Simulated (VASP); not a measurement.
# Si5Mo2 (I4/mmm) in VASP: a series of runs

Runs on Si5Mo2. Level: PBE. Tasks: single point.

Program: VASP 6.6.1. These are calculated values, not measurements. Logs are shortened: lines on timing, memory, paths and dates and some standing lists are left out, and cuts for length are marked.

## 1. The cell of the first run

Symmetry: I4/mmm, No. 139, tetragonal system. The conventional cell has a = 6.240 Å, b = 6.240 Å, c = 5.409 Å, α = 90.00°, β = 90.00°, γ = 90.00°. Si (site symmetry m2m) has 7 Si at 2.49 to 3.23 Å and 4 Mo at 2.63 Å within 3.3 Å. Within 3.5 Å of Si (site symmetry 4/mmm) lie 12 Si at 2.65 to 3.23 Å and 8 Mo at 3.40 Å. Mo (site symmetry -4m2) has 12 Si at 2.63 to 3.40 Å and 2 Mo at 2.70 Å within 3.5 Å.

The cell was generated, and may not be a known phase.

## 2. Single point, PBE

INCAR

```
SYSTEM = Si5Mo2
PREC = Accurate
ENCUT = 500
EDIFF = 1E-6
ISMEAR = 0
SIGMA = 0.1
LREAL = .False.
LASPH = .True.
NELM = 120
ALGO = Normal
ISIF = 2
LWAVE = .False.
LCHARG = .False.
GGA = PE
NBANDS = 33
GGA_COMPAT = .False.
```

KPOINTS

```
regular mesh
0
Gamma
  4 4 4
  0 0 0
```

POSCAR

```
Si5Mo2
1.0
   -3.1202417114      3.1202417114      2.7047068693
    3.1202417114     -3.1202417114      2.7047068693
    3.1202417114      3.1202417114     -2.7047068693
Si Mo
5 2
Direct
    0.6993507859      0.3006492141      0.0000000000
    0.3006492141      0.6993507859      0.0000000000
    0.6993507859      0.6993507859      0.3987015717
    0.3006492141      0.3006492141      0.6012984283
    0.0000000000      0.0000000000      0.0000000000
    0.2500000000      0.7500000000      0.5000000000
    0.7500000000      0.2500000000      0.5000000000
```

Potentials or basis: VASP PAW PBE potentials, release 64 (Si, Mo_sv).

Launch:

```console
$ cat potpaw_PBE.64/Si/POTCAR potpaw_PBE.64/Mo_sv/POTCAR > POTCAR
$ mpirun -np 1 vasp_std > vasp.out
```

OUTCAR:

```text
SYSTEM = Si5Mo2
   PREC = Accurate
   ENCUT = 500
   EDIFF = 1E-6
   ISMEAR = 0
   LREAL = .False.
   LASPH = .True.
   NELM = 120
   ISIF = 2
   GGA = PE

 ion  position               nearest neighbor table
   1  0.699  0.301  0.000-   3 2.49   4 2.49   6 2.63   7 2.63   7 2.63   6 2.63   5 2.65   2 2.85
                             2 2.85
   2  0.301  0.699  0.000-   3 2.49   4 2.49   7 2.63   6 2.63   6 2.63   7 2.63   5 2.65   1 2.85
                             1 2.85
   3  0.699  0.699  0.399-   1 2.49   2 2.49   6 2.63   7 2.63   6 2.63   7 2.63   5 2.65   4 2.85
                             4 2.85
   4  0.301  0.301  0.601-   1 2.49   2 2.49   6 2.63   7 2.63   6 2.63   7 2.63   5 2.65   3 2.85
                             3 2.85
   5  0.000  0.000  0.000-   1 2.65   2 2.65   4 2.65   3 2.65
   6  0.250  0.750  0.500-   4 2.63   3 2.63   2 2.63   2 2.63   1 2.63   1 2.63   4 2.63   3 2.63
                             7 2.70   7 2.70
   7  0.750  0.250  0.500-   4 2.63   3 2.63   1 2.63   1 2.63   2 2.63   2 2.63   4 2.63   3 2.63
                             6 2.70   6 2.70

  LATTYP: Found a body centered tetragonal cell.
 ALAT       =     6.2404834228
 C/A-ratio  =     0.8668260729

  Lattice vectors:

 A1 = (  -3.1202417114,   3.1202417114,   2.7047068693)
 A2 = (   3.1202417114,  -3.1202417114,   2.7047068693)
 A3 = (   3.1202417114,   3.1202417114,  -2.7047068693)

Analysis of symmetry for initial positions (statically):
=====================================================================
 Subroutine PRICEL returns:
 Original cell was already a primitive cell.

 Routine SETGRP: Setting up the symmetry group for a
 body centered tetragonal supercell.

 Subroutine GETGRP returns: Found 16 space group operations
 (whereof 16 operations were pure point group operations)
 out of a pool of 16 trial point group operations.

The static configuration has the point symmetry D_4h.

Analysis of symmetry for dynamics (positions and initial velocities):
=====================================================================
 Subroutine PRICEL returns:
 Original cell was already a primitive cell.

 Routine SETGRP: Setting up the symmetry group for a
 body centered tetragonal supercell.

 Subroutine GETGRP returns: Found 16 space group operations
 (whereof 16 operations were pure point group operations)
 out of a pool of 16 trial point group operations.

The dynamic configuration has the point symmetry D_4h.

 Subroutine INISYM returns: Found 16 space group operations
 (whereof 16 operations are pure point group operations),
 and found     1 'primitive' translations

----------------------------------------------------------------------------------------

                                     Primitive cell

  volume of cell :     105.3311

  direct lattice vectors                    reciprocal lattice vectors
    -3.120241711  3.120241711  2.704706869     0.000000000  0.160243996  0.184862916
     3.120241711 -3.120241711  2.704706869     0.160243996  0.000000000  0.184862916
     3.120241711  3.120241711 -2.704706869     0.160243996  0.160243996  0.000000000

  length of vectors
     5.175640629  5.175640629  5.175640629     0.244647575  0.244647575  0.226619232

  position of ions in fractional coordinates (direct lattice)
     0.699350786  0.300649214  0.000000000
     0.300649214  0.699350786  0.000000000
     0.699350786  0.699350786  0.398701572
     0.300649214  0.300649214  0.601298428
     0.000000000  0.000000000  0.000000000
     0.250000000  0.750000000  0.500000000
     0.750000000  0.250000000  0.500000000

  ion indices of the primitive-cell ions
   primitive index   ion index
                 1           1
                 2           2
                 3           3
                 4           4
                 5           5
                 6           6
                 7           7

----------------------------------------------------------------------------------------

 KPOINTS: regular mesh

Automatic generation of k-mesh.
 Grid dimensions read from file:
 generate k-points for:    4    4    4

 Generating k-lattice:

  Cartesian coordinates                     Fractional coordinates (reciprocal lattice)
     0.000000000  0.040060999  0.046215729     0.250000000  0.000000000 -0.000000000
     0.040060999  0.000000000  0.046215729     0.000000000  0.250000000 -0.000000000
     0.040060999  0.040060999  0.000000000     0.000000000  0.000000000  0.250000000

  Length of vectors
     0.061161894  0.061161894  0.056654808

  Shift w.r.t. Gamma in fractional coordinates (k-lattice)
     0.000000000  0.000000000  0.000000000

 Subroutine IBZKPT returns following result:
 ===========================================

 Found     13 irreducible k-points:

 Following reciprocal coordinates:
            Coordinates               Weight
  0.000000  0.000000  0.000000      1.000000
  0.250000  0.000000  0.000000      8.000000
  0.500000  0.000000  0.000000      4.000000
  0.250000  0.250000  0.000000      8.000000
  0.500000  0.250000  0.000000     16.000000
 -0.250000  0.250000  0.000000      4.000000
  0.500000  0.500000  0.000000      2.000000
  0.250000  0.250000  0.250000      2.000000
 -0.250000  0.250000  0.250000      4.000000
  0.500000  0.500000  0.250000      4.000000
 -0.250000  0.500000  0.250000      8.000000
 -0.250000 -0.250000  0.250000      2.000000
  0.500000  0.500000  0.500000      1.000000
   k-points           NKPTS =     13   k-points in BZ     NKDIM =     13   number of bands    NBANDS=     33
   number of dos      NEDOS =    301   number of ions     NIONS =      7
   total plane-waves  NPLWV =  64000
   dimension x,y,z NGX =    40 NGY =   40 NGZ =   40
   dimension x,y,z NGXF=    80 NGYF=   80 NGZF=   80
   ions per type =               5   2
   NGX,Y,Z   is equivalent  to a cutoff of  12.85, 12.85, 12.85 a.u.
   NGXF,Y,Z  is equivalent  to a cutoff of  25.70, 25.70, 25.70 a.u.
 SYSTEM =  Si5Mo2
   PREC   = accura    normal or accurate (medium, high low for compatibility)
   ISTART =      0    job   : 0-new  1-cont  2-samecut
   ICHARG =      2    charge: 1-file 2-atom 10-const
   ISPIN  =      1    spin polarized calculation?
   LNONCOLLINEAR =      F non collinear calculations
   LSORBIT =      F    spin-orbit coupling
   LASPH  =      T    aspherical Exc in radial PAW
   ENCUT  =  500.0 eV  36.75 Ry    6.06 a.u.   9.44  9.44  9.44*2*pi/ulx,y,z
   NELM   =    120;   NELMIN=  2; NELMDL= -5     # of ELM steps
   EDIFF  = 0.1E-05   stopping-criterion for ELM
   LREAL  =      F    real-space projection
   EDIFFG = 0.1E-04   stopping-criterion for IOM
   NSW    =      0    number of steps for IOM
   IBRION =     -1    ionic relax: 0-MD 1-quasi-New 2-CG
   NFREE  =      0    steps in history (QN), initial steepest desc. (CG)
   ISIF   =      2    stress and relaxation
   ISYM   =      2    0-nonsym 1-usesym 2-fastsym
   POTIM  = 0.5000    time-step for ionic-motion
   TEBEG  =    0.0;   TEEND  =   0.0 temperature during run
   PSTRESS=    0.0 pullay stress
   NELECT =      48.0000    total number of electrons
   NUPDOWN=      -1.0000    fix difference up-down
   EMIN   =  10.00;   EMAX   =-10.00  energy-range for DOS
   EFERMI =   0.00;   METHOD = LEGACY
   ISMEAR =     0;   SIGMA  =   0.10  broadening in eV -4-tet -1-fermi 0-gaus
   EFERMI_NEDOS =   21; number of points for ismear=-14 and -15
   IALGO  =     38    algorithm
   IMIX   =      4    mixing-type and parameters
     AMIX     =   0.40;   BMIX     =  1.00
     AMIX_MAG =   1.60;   BMIX_MAG =  1.00
  volume/ion in A,a.u.               =      15.05       101.54
  Fermi-wavevector in a.u.,A,eV,Ry     =   1.259804  2.380685 21.593893  1.587106
  Thomas-Fermi vector in A             =   2.393346
   LORBIT       =      0    0 simple, 1 ext, 2 COOP (PROOUT), +10 PAW based schemes
   GGA     = PE    functional components
   LHFCALC =     F    Hartree Fock is set to
   AEXX    =    0.0000 exact exchange contribution
   IVDW    =     0    specifies the selected vdW correction
   LEPSILON=     F    determine dielectric tensor
   LRPA    =     F    only Hartree local field effects (RPA)
 non-spin polarized calculation
 Gauss-broadening in eV      SIGMA  =   0.10
  energy-cutoff  :      500.00
  volume of cell :      105.33
 maximum number of plane-waves:      2692
 NGX is ok and might be reduce to    40
   NGX = 19   NGY = 19   NGZ = 19

 number of electron      48.0000000 magnetization

 Free energy of the ion-electron system (eV)
  ---------------------------------------------------
  ext. energy  EPLUGINS =         0.00000000
  ---------------------------------------------------
  free energy    TOTEN  =       -47.06710124 eV

  energy without entropy =      -47.03818973  energy(sigma->0) =      -47.05264548

 E-fermi :  10.6676     XC(G=0): -11.7108

 val. band max:       10.6565352540   @ k =   0.2500   0.0000   0.0000
 cond. band min:      10.6730990362   @ k =   0.2500   0.2500   0.0000
 fundamental gap:      0.0165637822
 Fermi energy:        10.6675688623

 k-point     1 :       0.0000    0.0000    0.0000
  band No.  band energies     occupation
      1     -50.2576      2.00000
      2     -50.1271      2.00000
      3     -24.9680      2.00000
      4     -24.4071      2.00000
      5     -24.4071      2.00000
      6     -24.2752      2.00000
[... 25 lines left out ...]
     32      13.4049      0.00000
     33      15.7048      0.00000

 k-point     2 :       0.2500    0.0000    0.0000
  band No.  band energies     occupation
      1     -50.2387      2.00000
      2     -50.1464      2.00000
      3     -24.8199      2.00000
      4     -24.3888      2.00000
      5     -24.3888      2.00000
      6     -24.2954      2.00000
[... 25 lines left out ...]
     32      13.8641      0.00000
     33      14.1467      0.00000
[... 358 lines left out ...]
     32      15.2079      0.00000
     33      15.2080      0.00000

 k-point    13 :       0.5000    0.5000    0.5000
  band No.  band energies     occupation
      1     -50.2570      2.00000
      2     -50.1273      2.00000
      3     -24.9718      2.00000
      4     -24.4187      2.00000
      5     -24.4187      2.00000
      6     -24.2687      2.00000
[... 25 lines left out ...]
     32      14.1886      0.00000
     33      14.8434      0.00000

------------------------ aborting loop because EDIFF is reached ----------------------------------------

  FORCE on cell =-STRESS in cart. coord.  units (eV):
  Direction    XX          YY          ZZ          XY          YZ          ZX
  --------------------------------------------------------------------------------------
  -------------------------------------------------------------------------------------
  Total        0.2708554      0.2708554      0.0552047      0.0000000     -0.0000000      0.0000000
  in kB        4.1199455      4.1199455      0.8397114      0.0000000     -0.0000000      0.0000000
  external PRESSURE =       3.0265341 kB  Pullay stress =       0.0000000 kB

 VOLUME and BASIS-vectors are now :
 -----------------------------------------------------------------------------
  energy-cutoff  :      500.00
  volume of cell :      105.33
      direct lattice vectors                 reciprocal lattice vectors
    -3.120241711  3.120241711  2.704706869     0.000000000  0.160243996  0.184862916
     3.120241711 -3.120241711  2.704706869     0.160243996  0.000000000  0.184862916
     3.120241711  3.120241711 -2.704706869     0.160243996  0.160243996  0.000000000

 POSITION                                       TOTAL-FORCE (eV/Angst)
 -----------------------------------------------------------------------------------
     -1.24405      1.24405      2.70471        -0.073830      0.073830     -0.000000
      1.24405     -1.24405      2.70471         0.073830     -0.073830      0.000000
      1.24405      1.24405      2.70471         0.073830      0.073830      0.000000
      1.87620      1.87620     -0.00000        -0.073830     -0.073830     -0.000000
      0.00000      0.00000      0.00000         0.000000      0.000000      0.000000
      3.12024      0.00000      1.35235         0.000000      0.000000      0.000000
      0.00000      3.12024      1.35235         0.000000      0.000000      0.000000
 -----------------------------------------------------------------------------------
    total drift:                                0.000000      0.000000     -0.000000

  FREE ENERGIE OF THE ION-ELECTRON SYSTEM (eV)
  ---------------------------------------------------
  free  energy   TOTEN  =       -47.0671012383 eV

  energy  without entropy=      -47.0381897279  energy(sigma->0) =      -47.05264548
```

It took 47 s on 1 thread of Intel Xeon (Emerald Rapids), shared host; peak memory 0.25 GiB.

Results:

```
Free energy            : -47.0671 eV
Pressure               : 0.3 GPa
Largest force          : 0.104 eV/Å
Band gap on the k mesh : zero (bands 24 and 25 overlap by 1.16 eV)
```

Forces on the atoms (eV/Å):
```
Si  -0.074  0.074  0.000
Si   0.074 -0.074  0.000
Si   0.074  0.074  0.000
Si  -0.074 -0.074  0.000
Si   0.000  0.000  0.000
Mo   0.000  0.000  0.000
Mo   0.000  0.000  0.000
```

Stress tensor (GPa, compression positive):
```
0.41 0.00 0.00
0.00 0.41 0.00
0.00 0.00 0.08
```

Caveat: the k points lie up to 0.38 Å⁻¹ apart, too coarse for converged energies and pressures of a metal.

(Part 1 of 2 ends here.)

The gap in the log of VASP goes by the Fermi energy; the results here count the filled bands.